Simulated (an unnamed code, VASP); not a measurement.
## One calculation of Te2W, two programs

```
Te W
1.0
     3.52488    0.00000    0.00000
    -1.76244    3.05263    0.00000
     0.00000    0.00000   24.72000
Te W
2 1
Cartesian
  1.7624 1.0175 7.5874
  1.7624 1.0175 11.1804
  0.0000 2.0351 9.3825
```

Alike in both runs: task single point; functional PBEsol; k mesh 12 × 12 × 1; occupations gaussian, width 0.04 eV; non-collinear spin, spin-orbit coupling.

|  | VASP | unnamed code |
| --- | --- | --- |
| version | VASP 6.6.1 | unnamed code |
| potentials or method | VASP PAW PBE potentials, release 64 (Te, W_sv), cutoff 400 eV | plane waves, PAW |
| valence electrons in the cell | 26 | 46 |

The unnamed code gave:

* rms of the force components (eV/Å): 0.027
* net moment per atom (μB): 0.00

**Question.** Estimate VASP's values.

**Answer.** rms of the force components (eV/Å): 0.052; net moment per atom (μB): 0.00.

VASP's potentials were made for PBE, not for PBEsol, and the unnamed code warns of the same on its side. VASP's potentials hold 26 valence electrons a cell and the unnamed code's 46, so a difference there can come from the potentials and not from the codes. The unnamed code's warnings: xc potential rough in thin density.

How long it took:

- unnamed code: 56 s of wall time on 2 threads of an Intel Xeon Platinum 8259CL (Skylake/Cascade Lake), started by `dft run input.yaml --threads 2 --pin off --max-ram 5120MiB --backend cpu --events-out ev --progress --plain --runs-dir out`.

Each run was timed once on a host shared with other jobs, which can slow it. A run may also have computed things that aren't shown. The unnamed code was a development build. These times show the scale of the cost.
